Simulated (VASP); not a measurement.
Input of a VASP 6.6.1 run:

Contents of INCAR:

```
  PREC = Accurate
  ENCUT = 520
  EDIFF = 1E-6
  ISMEAR = 0
  SIGMA = 0.05
  LREAL = False
  LASPH = True
  NELM = 100
  ALGO = Normal
  ISIF = 2
  LWAVE = False
  LCHARG = False
  LDIPOL = True
  IDIPOL = 3
  DIPOL = 0.5 0.5 0.500
  GGA = PS
  IBRION = 2
  NSW = 80
  EDIFFG = -0.02
  KPAR = 2
```

KPOINTS

```
regular mesh
0
Gamma
  11 6 1
```

The input POSCAR:

```
C
1.0
    2.4588631394      0.0000000000      0.0000000000
    0.0000000000      4.6116489176      0.0000000000
    0.0000000000      0.0000000000     25.6054634754
C
14
Direct
    0.5000000000      0.3802911686      0.2929062388
    0.0000000000      0.4754210114      0.3146990206
    0.0000000000      0.6655285619      0.3583053623
    0.5000000000      0.7606584047      0.3800981440
    0.5000000000      0.9507659552      0.4237044857
    0.0000000000      0.0458957981      0.4454972675
    0.0000000000      0.2360033486      0.4891036091
    0.5000000000      0.3311331914      0.5108963909
    0.5000000000      0.5212407419      0.5545027325
    0.0000000000      0.6163705847      0.5762955143
    0.0000000000      0.8064781352      0.6199018560
    0.5000000000      0.9016079781      0.6416946377
    0.5000000000      0.0917155286      0.6853009794
    0.0000000000      0.1868453714      0.7070937612
```

Potentials or basis: VASP PAW PBE potentials, release 64 (C).

Launch:

```sh
$ cat potpaw_PBE.64/C/POTCAR > POTCAR
$ mpirun -np 2 vasp_std > vasp.out
```

Question: Estimate the band gap on the k mesh.

Answer: Zero (bands 28 and 29 overlap by 0.48 eV).

Question: Predict the energy gained by relaxing.

Answer: 16.1 meV/atom.

Step by step:
```
step  energy change (eV)  largest force (eV/Å)  pressure (GPa)
   1              0.0000                2.7675            0.34
   3             -0.2048                0.6560            0.71
   5             -0.1876                0.9088            1.09
   7             -0.2170                0.4717            0.95
   9             -0.2214                0.1968            0.93
  11             -0.2221                0.0336            0.93
  13             -0.2222                0.0344            0.92
  15             -0.2224                0.0866            0.89
  17             -0.2227                0.0596            0.86
  19             -0.2231                0.0743            0.75
  21             -0.2233                0.0466            0.75
  23             -0.2235                0.0276            0.70
  25             -0.2236                0.0296            0.68
  27             -0.2238                0.0485            0.67
  29             -0.2240                0.0637            0.68
  31             -0.2241                0.0372            0.68
  33             -0.2246                0.0448            0.68
  35             -0.2251                0.1771            0.69
  37             -0.2254                0.0795            0.69
  39             -0.2256                0.0580            0.70
  41             -0.2257                0.0228            0.72
  42             -0.2258                0.0163            0.72
```

Caveat: the PAW data sets were made with another functional, which shifts forces and pressure a little.

The PBEsol relaxation behind this (14 atoms in its input) took 24 min of wall time on 2 MPI ranks of Intel Xeon 6975P-C (Granite Rapids). The host was shared with other jobs.
